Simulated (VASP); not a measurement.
Here is a VASP 6.6.1 calculation.

File POSCAR:

```
NaH
1.0
    0.0000000000      2.3975122917      2.3975122917
    2.3975122917      0.0000000000      2.3975122917
    2.3975122917      2.3975122917      0.0000000000
Na H
1 1
Direct
    0.0000000000      0.0000000000      0.0000000000
    0.5000000000      0.5000000000      0.5000000000
```

Contents of INCAR.step1:

```
SYSTEM = NaH
  PREC = Accurate
  ENCUT = 550
  ISMEAR = 1
  SIGMA = 0.5
  LREAL = .FALSE.
  LASPH = .TRUE.
  NELM = 120
  NBANDS = 11
  GGA = PE
  ALGO = Normal
  EDIFF = 1E-5
  LWAVE = .TRUE.
  LCHARG = .FALSE.
  GGA_COMPAT = .FALSE.
```

The input INCAR.step2:

```
SYSTEM = NaH
  PREC = Accurate
  ENCUT = 550
  EDIFF = 1E-6
  ISMEAR = 1
  SIGMA = 0.5
  LREAL = .FALSE.
  LASPH = .TRUE.
  NELM = 120
  ALGO = Normal
  ISIF = 2
  LWAVE = .FALSE.
  LCHARG = .FALSE.
  METAGGA = R2SCAN
  LMIXTAU = .TRUE.
  NBANDS = 11
  ISTART = 1
  GGA_COMPAT = .FALSE.
```

KPOINTS

```
regular mesh
0
G
  6 6 6
  0 0 0
```

Potentials or basis: VASP PAW PBE potentials, release 64 (Na_pv, H).

The run is started by

```console
$ cat potpaw_PBE.64/Na_pv/POTCAR potpaw_PBE.64/H/POTCAR > POTCAR
$ cp INCAR.step1 INCAR
$ mpirun -np 1 vasp_std > vasp.out
$ cp INCAR.step2 INCAR
$ mpirun -np 1 vasp_std > vasp.out
```

(1) Estimate the band gap on the k mesh.

(2) Predict the pressure.

## Answers

(1) 4.46 eV (least direct gap 5.26 eV).

(2) -0.3 GPa.

Caveat: the structure was generated, so it needn't be the stable form of NaH; the PAW data sets were made with another functional, which shifts forces and pressure a little.

Timing: the r2SCAN single point behind this (2 atoms in its input) took 49 s of wall time on one MPI rank of Intel Xeon 8259CL. The host was shared with other jobs.
